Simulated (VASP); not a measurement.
Write the native input for VASP 6.6.1 that does the following.

| Quantity | Value |
| --- | --- |
| Task | single point |
| Functional | PBE |
| Potentials or basis | VASP PAW PBE potentials, release 64 (Cd) |
| Cutoff | 500 eV |
| k mesh | 7 × 7 × 3, shifted |
| Occupations | fermi-dirac, width 0.1 eV |
| Spin | no spin polarisation |
| Dipole correction | no |
| Further INCAR settings | ALGO = Normal; EDIFF = 1e-06; NBANDS = 19 |

The structure of Cd lies in POSCAR:

```
Cd
1.0
    1.4673260000      2.5121490000      0.0543980000
   -1.4625980000      2.5094190000      0.0040720000
    0.0949090000      0.0636620000      5.5445220000
Cd
2
Direct
    0.4340210000      0.2915230000      0.2594650000
    0.7687430000      0.5592330000      0.8404080000
```

One way to write it, as run:

INCAR

```
SYSTEM = Cd
PREC = Accurate
ENCUT = 500
EDIFF = 1E-6
ISMEAR = -1
SIGMA = 0.1
LREAL = .False.
LASPH = .True.
NELM = 120
ALGO = Normal
ISIF = 2
LWAVE = .False.
LCHARG = .False.
GGA = PE
NBANDS = 19
GGA_COMPAT = .False.
```

KPOINTS

```
Automatic mesh
0
Gamma
  7 7 3
  0.5 0.5 0
```

Potentials or basis: VASP PAW PBE potentials, release 64 (Cd).

Launch:

```bash
$ cat potpaw_PBE.64/Cd/POTCAR > POTCAR
$ mpirun -np 1 vasp_std > vasp.out
```

It gave:

The pressure is 13.1 GPa. The largest force is 1.712 eV/Å and the band gap on the k mesh is zero (bands 12 and 13 overlap by 3.86 eV).

Caveat: the k points lie up to 0.38 Å⁻¹ apart, too coarse for converged energies and pressures of a metal; forces of over 1 eV/Å act on the atoms, so gaps and moduli don't describe the material at rest.

Run time: 25 s on 1 thread of Intel Xeon 8481C (shared host), peak memory 0.18 GiB.
